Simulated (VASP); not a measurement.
# Cu4Ru (Pm-3m) in VASP: single point with PBE

Aim: the single point of Cu4Ru with PBE.

Everything below comes from runs of VASP 6.6.1. Logs are shortened: lines on timing, memory, paths and dates and some standing lists are left out, and cuts for length are marked.

### Step 1. The cell of the first run

It takes space group Pm-3m (No. 221, cubic). Conventional cell: a = 4.580 Å, b = 4.580 Å, c = 4.580 Å, α = 90.00°, β = 90.00°, γ = 90.00°. Within 3.0 Å of Cu (site symmetry 4/mmm) lie 2 Ru at 2.29 Å. Cu (site symmetry m-3m) has 12 Cu at 3.24 Å and 8 Ru at 3.97 Å within 4.3 Å. Ru (site symmetry m-3m) has 6 Cu at 2.29 Å within 3.0 Å.

The cell was generated, and may not be a known phase.

### Step 2. Single point, PBE

INCAR reads:

```
SYSTEM = Cu4Ru
ALGO = Normal
EDIFF = 1E-6
ENCUT = 600
GGA = PE
GGA_COMPAT = .False.
ISIF = 2
ISMEAR = 0
LASPH = .True.
LCHARG = .False.
LREAL = .False.
LWAVE = .False.
NBANDS = 37
NELM = 120
PREC = Accurate
SIGMA = 0.2
```

KPOINTS reads:

```
k-points
0
Gamma
  4 4 4
  0 0 0
```

POSCAR reads:

```
Cu4Ru
1.0
    4.5799728194      0.0000000000      0.0000000000
    0.0000000000      4.5799728194      0.0000000000
    0.0000000000      0.0000000000      4.5799728194
Cu Ru
4 1
Direct
    0.5000000000      0.0000000000      0.0000000000
    0.0000000000      0.5000000000      0.0000000000
    0.0000000000      0.0000000000      0.5000000000
    0.5000000000      0.5000000000      0.5000000000
    0.0000000000      0.0000000000      0.0000000000
```

Potentials or basis: VASP PAW PBE potentials, release 64 (Cu, Ru_pv).

The run is started by

```sh
$ cat potpaw_PBE.64/Cu/POTCAR potpaw_PBE.64/Ru_pv/POTCAR > POTCAR
$ mpirun -np 1 vasp_std > vasp.out
```

OUTCAR:

```text
SYSTEM = Cu4Ru
   EDIFF = 1E-6
   ENCUT = 600
   GGA = PE
   ISIF = 2
   ISMEAR = 0
   LASPH = .True.
   LREAL = .False.
   NELM = 120
   PREC = Accurate

 ion  position               nearest neighbor table
   1  0.500  0.000  0.000-   5 2.29   5 2.29
   2  0.000  0.500  0.000-   5 2.29   5 2.29
   3  0.000  0.000  0.500-   5 2.29   5 2.29
   4  0.500  0.500  0.500-
   5  0.000  0.000  0.000-   1 2.29   2 2.29   3 2.29   3 2.29   2 2.29   1 2.29

  LATTYP: Found a simple cubic cell.
 ALAT       =     4.5799728194

  Lattice vectors:

 A1 = (   4.5799728194,   0.0000000000,   0.0000000000)
 A2 = (   0.0000000000,   4.5799728194,   0.0000000000)
 A3 = (   0.0000000000,   0.0000000000,   4.5799728194)

Analysis of symmetry for initial positions (statically):
=====================================================================
 Subroutine PRICEL returns:
 Original cell was already a primitive cell.

 Routine SETGRP: Setting up the symmetry group for a
 simple cubic supercell.

 Subroutine GETGRP returns: Found 48 space group operations
 (whereof 48 operations were pure point group operations)
 out of a pool of 48 trial point group operations.

The static configuration has the point symmetry O_h .

Analysis of symmetry for dynamics (positions and initial velocities):
=====================================================================
 Subroutine PRICEL returns:
 Original cell was already a primitive cell.

 Routine SETGRP: Setting up the symmetry group for a
 simple cubic supercell.

 Subroutine GETGRP returns: Found 48 space group operations
 (whereof 48 operations were pure point group operations)
 out of a pool of 48 trial point group operations.

The dynamic configuration has the point symmetry O_h .

 Subroutine INISYM returns: Found 48 space group operations
 (whereof 48 operations are pure point group operations),
 and found     1 'primitive' translations

----------------------------------------------------------------------------------------

                                     Primitive cell

  volume of cell :      96.0702

  direct lattice vectors                    reciprocal lattice vectors
     4.579972819  0.000000000  0.000000000     0.218341907  0.000000000  0.000000000
     0.000000000  4.579972819  0.000000000     0.000000000  0.218341907  0.000000000
     0.000000000  0.000000000  4.579972819     0.000000000  0.000000000  0.218341907

  length of vectors
     4.579972819  4.579972819  4.579972819     0.218341907  0.218341907  0.218341907

  position of ions in fractional coordinates (direct lattice)
     0.500000000  0.000000000  0.000000000
     0.000000000  0.500000000  0.000000000
     0.000000000  0.000000000  0.500000000
     0.500000000  0.500000000  0.500000000
     0.000000000  0.000000000  0.000000000

  ion indices of the primitive-cell ions
   primitive index   ion index
                 1           1
                 2           2
                 3           3
                 4           4
                 5           5

----------------------------------------------------------------------------------------

 KPOINTS: k-points

Automatic generation of k-mesh.
 Grid dimensions read from file:
 generate k-points for:    4    4    4

 Generating k-lattice:

  Cartesian coordinates                     Fractional coordinates (reciprocal lattice)
     0.054585477  0.000000000  0.000000000     0.250000000  0.000000000  0.000000000
     0.000000000  0.054585477  0.000000000     0.000000000  0.250000000  0.000000000
     0.000000000  0.000000000  0.054585477     0.000000000  0.000000000  0.250000000

  Length of vectors
     0.054585477  0.054585477  0.054585477

  Shift w.r.t. Gamma in fractional coordinates (k-lattice)
     0.000000000  0.000000000  0.000000000

 Subroutine IBZKPT returns following result:
 ===========================================

 Found     10 irreducible k-points:

 Following reciprocal coordinates:
            Coordinates               Weight
  0.000000  0.000000  0.000000      1.000000
  0.250000  0.000000  0.000000      6.000000
  0.500000  0.000000  0.000000      3.000000
  0.250000  0.250000  0.000000     12.000000
  0.500000  0.250000  0.000000     12.000000
  0.500000  0.500000  0.000000      3.000000
  0.250000  0.250000  0.250000      8.000000
  0.500000  0.250000  0.250000     12.000000
  0.500000  0.500000  0.250000      6.000000
  0.500000  0.500000  0.500000      1.000000
   k-points           NKPTS =     10   k-points in BZ     NKDIM =     10   number of bands    NBANDS=     37
   number of dos      NEDOS =    301   number of ions     NIONS =      5
   total plane-waves  NPLWV =  64000
   dimension x,y,z NGX =    40 NGY =   40 NGZ =   40
   dimension x,y,z NGXF=    80 NGYF=   80 NGZF=   80
   ions per type =               4   1
   NGX,Y,Z   is equivalent  to a cutoff of  14.52, 14.52, 14.52 a.u.
   NGXF,Y,Z  is equivalent  to a cutoff of  29.04, 29.04, 29.04 a.u.
 SYSTEM =  Cu4Ru
   PREC   = accura    normal or accurate (medium, high low for compatibility)
   ISTART =      0    job   : 0-new  1-cont  2-samecut
   ICHARG =      2    charge: 1-file 2-atom 10-const
   ISPIN  =      1    spin polarized calculation?
   LNONCOLLINEAR =      F non collinear calculations
   LSORBIT =      F    spin-orbit coupling
   LASPH  =      T    aspherical Exc in radial PAW
   ENCUT  =  600.0 eV  44.10 Ry    6.64 a.u.   9.15  9.15  9.15*2*pi/ulx,y,z
   NELM   =    120;   NELMIN=  2; NELMDL= -5     # of ELM steps
   EDIFF  = 0.1E-05   stopping-criterion for ELM
   LREAL  =      F    real-space projection
   EDIFFG = 0.1E-04   stopping-criterion for IOM
   NSW    =      0    number of steps for IOM
   IBRION =     -1    ionic relax: 0-MD 1-quasi-New 2-CG
   NFREE  =      0    steps in history (QN), initial steepest desc. (CG)
   ISIF   =      2    stress and relaxation
   ISYM   =      2    0-nonsym 1-usesym 2-fastsym
   POTIM  = 0.5000    time-step for ionic-motion
   TEBEG  =    0.0;   TEEND  =   0.0 temperature during run
   PSTRESS=    0.0 pullay stress
   NELECT =      58.0000    total number of electrons
   NUPDOWN=      -1.0000    fix difference up-down
   EMIN   =  10.00;   EMAX   =-10.00  energy-range for DOS
   EFERMI =   0.00;   METHOD = LEGACY
   ISMEAR =     0;   SIGMA  =   0.20  broadening in eV -4-tet -1-fermi 0-gaus
   EFERMI_NEDOS =   21; number of points for ismear=-14 and -15
   IALGO  =     38    algorithm
   IMIX   =      4    mixing-type and parameters
     AMIX     =   0.40;   BMIX     =  1.00
     AMIX_MAG =   1.60;   BMIX_MAG =  1.00
  volume/ion in A,a.u.               =      19.21       129.66
  Fermi-wavevector in a.u.,A,eV,Ry     =   1.383634  2.614689 26.047583  1.914443
  Thomas-Fermi vector in A             =   2.508214
   LORBIT       =      0    0 simple, 1 ext, 2 COOP (PROOUT), +10 PAW based schemes
   GGA     = PE    functional components
   LHFCALC =     F    Hartree Fock is set to
   AEXX    =    0.0000 exact exchange contribution
   IVDW    =     0    specifies the selected vdW correction
   LEPSILON=     F    determine dielectric tensor
   LRPA    =     F    only Hartree local field effects (RPA)
 non-spin polarized calculation
 Gauss-broadening in eV      SIGMA  =   0.20
  energy-cutoff  :      600.00
  volume of cell :       96.07
 maximum number of plane-waves:      3220
 NGX is ok and might be reduce to    40

 number of electron      58.0000034 magnetization

 Free energy of the ion-electron system (eV)
  ---------------------------------------------------
  ext. energy  EPLUGINS =         0.00000000
  ---------------------------------------------------
  free energy    TOTEN  =       -17.01346969 eV

  energy without entropy =      -16.89088131  energy(sigma->0) =      -16.95217550

 E-fermi :   3.7610     XC(G=0): -10.2973

 val. band max:        3.7304089853   @ k =   0.5000   0.5000   0.2500
 cond. band min:       3.7679897364   @ k =   0.2500   0.2500   0.0000
 fundamental gap:      0.0375807511
 Fermi energy:         3.7609795594

 k-point     1 :       0.0000    0.0000    0.0000
  band No.  band energies     occupation
      1     -38.3669      2.00000
      2     -38.3669      2.00000
      3     -38.3669      2.00000
      4      -2.4406      2.00000
      5      -0.9198      2.00000
      6      -0.9198      2.00000
[... 29 lines left out ...]
     36      11.6647      0.00000
     37      11.6693      0.00000

 k-point     2 :       0.2500    0.0000    0.0000
  band No.  band energies     occupation
      1     -38.3729      2.00000
      2     -38.3670      2.00000
      3     -38.3670      2.00000
      4      -2.0092      2.00000
      5      -0.8981      2.00000
      6      -0.5404      2.00000
[... 29 lines left out ...]
     36      10.2387      0.00000
     37      10.3772      0.00000

 k-point     3 :       0.5000    0.0000    0.0000
  band No.  band energies     occupation
      1     -38.3790      2.00000
      2     -38.3671      2.00000
      3     -38.3671      2.00000
      4      -1.3960      2.00000
      5      -0.8769      2.00000
      6      -0.2355      2.00000
[... 29 lines left out ...]
     36       9.1665      0.00000
     37       9.7742      0.00000

 k-point     4 :       0.2500    0.2500    0.0000
  band No.  band energies     occupation
      1     -38.3731      2.00000
      2     -38.3730      2.00000
      3     -38.3671      2.00000
      4      -1.5835      2.00000
      5      -0.6703      2.00000
      6      -0.2978      2.00000
[... 29 lines left out ...]
     36      10.4092      0.00000
     37      11.2962      0.00000
[... 123 lines left out ...]
      1     -38.3792      2.00000
      2     -38.3733      2.00000
      3     -38.3733      2.00000
      4      -0.5175      2.00000
      5      -0.2579      2.00000
      6       0.1761      2.00000
[... 29 lines left out ...]
     36       9.3984      0.00000
     37      12.5720      0.00000

 k-point     9 :       0.5000    0.5000    0.2500
  band No.  band energies     occupation
      1     -38.3793      2.00000
      2     -38.3793      2.00000
      3     -38.3734      2.00000
      4      -0.2914      2.00000
      5       0.3899      2.00000
      6       0.3899      2.00000
[... 29 lines left out ...]
     36       7.3998      0.00000
     37      13.9032      0.00000

 k-point    10 :       0.5000    0.5000    0.5000
  band No.  band energies     occupation
      1     -38.3794      2.00000
      2     -38.3794      2.00000
      3     -38.3794      2.00000
      4       0.4948      2.00000
      5       0.4948      2.00000
      6       0.4948      2.00000
[... 29 lines left out ...]
     36       5.9455      0.00000
     37      16.3210      0.00000

------------------------ aborting loop because EDIFF is reached ----------------------------------------

  FORCE on cell =-STRESS in cart. coord.  units (eV):
  Direction    XX          YY          ZZ          XY          YZ          ZX
  --------------------------------------------------------------------------------------
  -------------------------------------------------------------------------------------
  Total        0.1450287      0.1450287      0.1450287      0.0000000     -0.0000000      0.0000000
  in kB        2.4186651      2.4186651      2.4186651      0.0000000     -0.0000000      0.0000000
  external PRESSURE =       2.4186651 kB  Pullay stress =       0.0000000 kB

 VOLUME and BASIS-vectors are now :
 -----------------------------------------------------------------------------
  energy-cutoff  :      600.00
  volume of cell :       96.07
      direct lattice vectors                 reciprocal lattice vectors
     4.579972819  0.000000000  0.000000000     0.218341907  0.000000000  0.000000000
     0.000000000  4.579972819  0.000000000     0.000000000  0.218341907  0.000000000
     0.000000000  0.000000000  4.579972819     0.000000000  0.000000000  0.218341907

 POSITION                                       TOTAL-FORCE (eV/Angst)
 -----------------------------------------------------------------------------------
      2.28999      0.00000      0.00000         0.000000      0.000000      0.000000
      0.00000      2.28999      0.00000         0.000000      0.000000      0.000000
      0.00000      0.00000      2.28999         0.000000      0.000000      0.000000
      2.28999      2.28999      2.28999         0.000000      0.000000      0.000000
      0.00000      0.00000      0.00000         0.000000      0.000000      0.000000
 -----------------------------------------------------------------------------------
    total drift:                               -0.000000      0.000000     -0.000000

  FREE ENERGIE OF THE ION-ELECTRON SYSTEM (eV)
  ---------------------------------------------------
  free  energy   TOTEN  =       -17.0134696874 eV

  energy  without entropy=      -16.8908813069  energy(sigma->0) =      -16.95217550
```

Run time: 65 s. Hardware: 1 thread of Intel Xeon (Emerald Rapids), shared host; peak memory 0.25 GiB.

What came out:

```yaml
Free_energy: -17.0135 eV
Pressure: 0.2 GPa
Band_gap_on_the_k_mesh: zero (bands 29 and 30 overlap by 0.77 eV)
```

Levels at points of the mesh, in eV from the Fermi level:
```tsv
k point	band 25	band 26	band 27	band 28	band 29	band 30	band 31	band 32	band 33	band 34
(0.00, 0.00, 0.00)	-0.31	-0.31	0.51	0.51	0.51	1.21	1.21	1.21	2.77	5.65
(0.50, 0.00, 0.00)	-1.31	-1.05	-0.46	-0.23	-0.23	0.49	3.28	3.33	3.33	4.91
(0.50, 0.50, 0.00)	-1.27	-1.24	-1.24	-1.11	-0.64	-0.21	-0.21	0.33	5.10	5.81
(0.50, 0.50, 0.50)	-1.58	-1.58	-1.35	-1.35	-1.18	0.53	0.53	0.53	1.03	2.18
```

The gap in the log of VASP goes by the Fermi energy; the results here count the filled bands.